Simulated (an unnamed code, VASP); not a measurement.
# One calculation of ZnGe3, two programs

```
Zn Ge
1.0
     3.26100    0.00000    0.00000
    -1.63050    2.82411    0.00000
     0.00000    0.00000    8.29966
Zn Ge
1 3
Direct
  0.00000 0.00000 0.00000
  0.33333 0.66667 0.23620
  0.00000 0.00000 0.50000
  0.33333 0.66667 0.76380
```

Alike in both runs: functional PBE; k mesh 6 × 6 × 2; occupations gaussian, width 0.1 eV; no spin polarisation.

The unnamed code relaxed the structure, and its values are those at the end. VASP's run is a single point on that final structure, the one shown.

```csv
,VASP,unnamed code
version,VASP 6.6.1,unnamed code
potentials or method,"VASP PAW PBE potentials, release 64 (Zn, Ge_d)","scalar-relativistic, plane waves, PAW"
plane-wave cutoff (eV),520,420
valence electrons in the cell,54,54
```

```csv
,VASP,unnamed code,unnamed code less VASP
gap on the k mesh at the Fermi level (eV),none,none,-
pressure (GPa),-0.2,-0.2,-0.04
rms of the force components (eV/Å),0.002,0.004,+0.0027
```

A gap of «none» marks a metal or a gap that the smearing closes. The functional is the same, so the differences come from potentials, cutoffs and numerics.

The k mesh is coarse, so the values compare programs but aren't converged.

Run times:

- unnamed code: 24 s of wall time on 1 thread of an Intel Xeon at 2.7 GHz, started by `dft run input.yaml --threads 1 --pin off --max-ram 2560MiB --backend cpu --events-out ev --progress --plain --runs-dir out`.

Each run was timed once on a host shared with other jobs, which can slow it. The unnamed code's time covers its whole relaxation, of 6 steps. The unnamed code was a development build. These times show the scale of the cost.
